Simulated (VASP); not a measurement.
# In (I4/mmm) in VASP: relaxation of cell and atoms with r2SCAN

Aim: the relaxation of cell and atoms of In with r2SCAN.

All numbers are computed with VASP 6.6.1; they aren't measurements. Logs are shortened: lines on timing, memory, paths and dates and some standing lists are left out, and cuts for length are marked.

## Step 1: The cell of the first run

Symmetry: I4/mmm, No. 139, tetragonal system. The conventional cell has a = 3.251 Å, b = 3.251 Å, c = 4.947 Å, α = 90.00°, β = 90.00°, γ = 90.00°. Within 4.3 Å of In (site symmetry 4/mmm) lie 12 In at 3.25 to 3.38 Å.

## Step 2: Relaxation of cell and atoms, r2SCAN

Contents of POSCAR:

```
In
1.0
   -1.6254700000      1.6254700000      2.4737000000
    1.6254700000     -1.6254700000      2.4737000000
    1.6254700000      1.6254700000     -2.4737000000
In
1
Direct
    0.0000000000      0.0000000000      0.0000000000
```

Contents of INCAR.step1:

```
ALGO = Normal ; EDIFF = 1E-5
EDIFFG = -0.005 ; ENCUT = 550
GGA = PE ; GGA_COMPAT = False
IBRION = 2 ; ISIF = 3
ISMEAR = 0 ; KPAR = 8
LASPH = True ; LCHARG = False
LREAL = False ; LWAVE = True
NELM = 120 ; NELMIN = 4
NSW = 100 ; PREC = Accurate
SIGMA = 0.1
```

Contents of INCAR.step2:

```
ALGO = Normal ; EDIFF = 1E-7
EDIFFG = -0.005 ; ENCUT = 550
GGA_COMPAT = False ; IBRION = 2
ISIF = 3 ; ISMEAR = 0
ISTART = 1 ; KPAR = 8
LASPH = True ; LCHARG = False
LMIXTAU = True ; LREAL = False
LWAVE = False ; METAGGA = R2SCAN
NELM = 120 ; NELMIN = 4
NSW = 100 ; PREC = Accurate
SIGMA = 0.1
```

Contents of KPOINTS:

```
k-points
0
Gamma
  18 18 18
```

Potentials or basis: VASP PAW PBE potentials, release 64 (In_d).

The run is started by

```sh
$ cat potpaw_PBE.64/In_d/POTCAR > POTCAR
$ cp INCAR.step1 INCAR
$ mpirun -np 8 vasp_std > vasp.out
$ cp INCAR.step2 INCAR
$ mpirun -np 8 vasp_std > vasp.out
```

OUTCAR:

```text
EDIFF = 1E-7
   EDIFFG = -0.005
   ENCUT = 550
   IBRION = 2
   ISIF = 3
   ISMEAR = 0
   ISTART = 1
   LASPH = True
   LREAL = False
   METAGGA = R2SCAN
   NELM = 120
   NELMIN = 4
   NSW = 100
   PREC = Accurate

 ion  position               nearest neighbor table
   1  0.000  0.000  0.000-

  LATTYP: Found a body centered tetragonal cell.
 ALAT       =     3.2509400000
 C/A-ratio  =     1.5218367611

  Lattice vectors:

 A1 = (  -1.6254700000,   1.6254700000,   2.4737000000)
 A2 = (   1.6254700000,  -1.6254700000,   2.4737000000)
 A3 = (   1.6254700000,   1.6254700000,  -2.4737000000)

Analysis of symmetry for initial positions (statically):
=====================================================================
 Subroutine PRICEL returns:
 Original cell was already a primitive cell.

 Routine SETGRP: Setting up the symmetry group for a
 body centered tetragonal supercell.

 Subroutine GETGRP returns: Found 16 space group operations
 (whereof 16 operations were pure point group operations)
 out of a pool of 16 trial point group operations.

The static configuration has the point symmetry D_4h.

Analysis of symmetry for dynamics (positions and initial velocities):
=====================================================================
 Subroutine PRICEL returns:
 Original cell was already a primitive cell.

 Routine SETGRP: Setting up the symmetry group for a
 body centered tetragonal supercell.

 Subroutine GETGRP returns: Found 16 space group operations
 (whereof 16 operations were pure point group operations)
 out of a pool of 16 trial point group operations.

The dynamic configuration has the point symmetry D_4h.

 Subroutine INISYM returns: Found 16 space group operations
 (whereof 16 operations are pure point group operations),
 and found     1 'primitive' translations

----------------------------------------------------------------------------------------

                                     Primitive cell

  volume of cell :      26.1436

  direct lattice vectors                    reciprocal lattice vectors
    -1.625470000  1.625470000  2.473700000     0.000000000  0.307603339  0.202126369
     1.625470000 -1.625470000  2.473700000     0.307603339  0.000000000  0.202126369
     1.625470000  1.625470000 -2.473700000     0.307603339  0.307603339  0.000000000

  length of vectors
[... 109 lines left out ...]
   LEPSILON=     F    determine dielectric tensor
   LRPA    =     F    only Hartree local field effects (RPA)
 conjugate gradient relaxation of ions
 non-spin polarized calculation
 Gauss-broadening in eV      SIGMA  =   0.10
  energy-cutoff  :      550.00
  volume of cell :       26.14
 maximum number of plane-waves:       786
 NGX is ok and might be reduce to    28

--------------------------------------- Ionic step        1  -------------------------------------------

 number of electron      13.0000006 magnetization

 Free energy of the ion-electron system (eV)
  ---------------------------------------------------
  ext. energy  EPLUGINS =         0.00000000
  ---------------------------------------------------
  free energy    TOTEN  =       -22.57353919 eV

  energy without entropy =      -22.57122856  energy(sigma->0) =      -22.57238387

------------------------ aborting loop because EDIFF is reached ----------------------------------------

  FORCE on cell =-STRESS in cart. coord.  units (eV):
  Direction    XX          YY          ZZ          XY          YZ          ZX
  --------------------------------------------------------------------------------------
  -------------------------------------------------------------------------------------
  Total       -0.0005487     -0.0005487      0.0894805      0.0000000     -0.0000000      0.0000000
  in kB       -0.0336245     -0.0336245      5.4837065      0.0000000     -0.0000000      0.0000000
  external PRESSURE =       1.8054858 kB  Pullay stress =       0.0000000 kB
[... 86 lines left out ...]
  FREE ENERGIE OF THE ION-ELECTRON SYSTEM (eV)
  ---------------------------------------------------
  free  energy   TOTEN  =       -22.5741106344 eV

  energy  without entropy=      -22.5721483931  energy(sigma->0) =      -22.57312951

[... ionic steps 4 to 8 ...]

--------------------------------------- Ionic step        9  -------------------------------------------

 number of electron      13.0000004 magnetization

------------------------ aborting loop because EDIFF is reached ----------------------------------------
[... 65 lines left out ...]
--------------------------------------- Ionic step       11  -------------------------------------------

 number of electron      13.0000004 magnetization

 Free energy of the ion-electron system (eV)
  ---------------------------------------------------
  ext. energy  EPLUGINS =         0.00000000
  ---------------------------------------------------
  free energy    TOTEN  =       -22.57510619 eV

  energy without entropy =      -22.57346217  energy(sigma->0) =      -22.57428418

 E-fermi :   7.4625     XC(G=0): -11.0642

 val. band max:        7.4504421641   @ k =  -0.4444  -0.4444   0.1667
 cond. band min:       7.5255093298   @ k =   0.5000   0.2222   0.0556
 fundamental gap:      0.0750671658
 Fermi energy:         7.4625038338

 k-point     1 :       0.0000    0.0000    0.0000
  band No.  band energies     occupation
      1      -7.8830      2.00000
      2      -7.7214      2.00000
      3      -7.7214      2.00000
      4      -7.6840      2.00000
      5      -7.5205      2.00000
      6      -2.5625      2.00000
      7      18.5923      0.00000
      8      18.5923      0.00000
      9      18.8559      0.00000
     10      19.7059      0.00000
[... 287 lines left out ...]
 k-point    24 :      -0.2222    0.0556    0.0000
  band No.  band energies     occupation
      1      -7.8153      2.00000
      2      -7.7632      2.00000
      3      -7.6762      2.00000
      4      -7.6161      2.00000
      5      -7.5492      2.00000
      6      -1.5012      2.00000
      7      12.3906      0.00000
      8      16.1819      0.00000
      9      17.6587      0.00000
     10      19.9843      0.00000

 [... further k-points ...]

------------------------ aborting loop because EDIFF is reached ----------------------------------------

  FORCE on cell =-STRESS in cart. coord.  units (eV):
  Direction    XX          YY          ZZ          XY          YZ          ZX
  --------------------------------------------------------------------------------------
  -------------------------------------------------------------------------------------
  Total        0.0002499      0.0002499     -0.0017962      0.0000000      0.0000000      0.0000000
  in kB        0.0152684      0.0152684     -0.1097524      0.0000000      0.0000000      0.0000000
  external PRESSURE =      -0.0264052 kB  Pullay stress =       0.0000000 kB
[... 16 lines left out ...]
  FREE ENERGIE OF THE ION-ELECTRON SYSTEM (eV)
  ---------------------------------------------------
  free  energy   TOTEN  =       -22.5751061940 eV

  energy  without entropy=      -22.5734621687  energy(sigma->0) =      -22.57428418

 reached required accuracy - stopping structural energy minimisation
```

It took 27 min on 8 MPI ranks of Intel Xeon Platinum 8259CL at 2.50GHz (Skylake/Cascade Lake), shared host; peak memory 0.32 GiB.

What came out:

```
Free energy                           : -22.5751 eV
Relaxed volume                        : 26.22 Å³/atom
Relaxed cell                          : a = 3.402 Å, b = 3.402 Å, c = 3.402 Å, α = 123.49°, β = 123.49°, γ = 84.06°
Space group after relaxing (to 0.1 Å) : I4/mmm (No. 139)
Energy gained by relaxing             : 1.6 meV/atom
Ionic steps                           : 11
Pressure after relaxing               : 0.0 GPa
Band gap on the k mesh                : zero (an odd number of electrons rules out a gap without spin polarisation)
```

The path:
| step | energy change (eV) | largest force (eV/Å) | pressure (GPa) | volume (Å³) |
| --- | --- | --- | --- | --- |
| 1 | 0.0000 | 0.0000 | 0.18 | 26.14 |
| 2 | -0.0003 | 0.0000 | -0.02 | 26.26 |
| 3 | -0.0006 | 0.0000 | -0.47 | 26.52 |
| 4 | -0.0006 | 0.0000 | -0.38 | 26.46 |
| 5 | -0.0008 | 0.0000 | -0.39 | 26.46 |
| 6 | -0.0011 | 0.0000 | -0.42 | 26.47 |
| 7 | -0.0011 | 0.0000 | -0.37 | 26.47 |
| 8 | -0.0013 | 0.0000 | -0.40 | 26.47 |
| 9 | -0.0015 | 0.0000 | -0.24 | 26.37 |
| 10 | -0.0016 | 0.0000 | -0.03 | 26.24 |
| 11 | -0.0016 | 0.0000 | 0.00 | 26.22 |

Final structure:
```xyz
1
Lattice="-1.6106 1.6106 2.5271 1.6106 -1.6106 2.5271 1.6106 1.6106 -2.5271" Properties=species:S:1:pos:R:3 pbc="T T T"
In    0.0000    0.0000    0.0000
```

Caveat: the PAW data sets were made with another functional, which shifts forces and pressure a little; spin-orbit coupling is left out, which moves the levels of the heavy elements.

The gap in the log of VASP goes by the Fermi energy; the results here count the filled bands.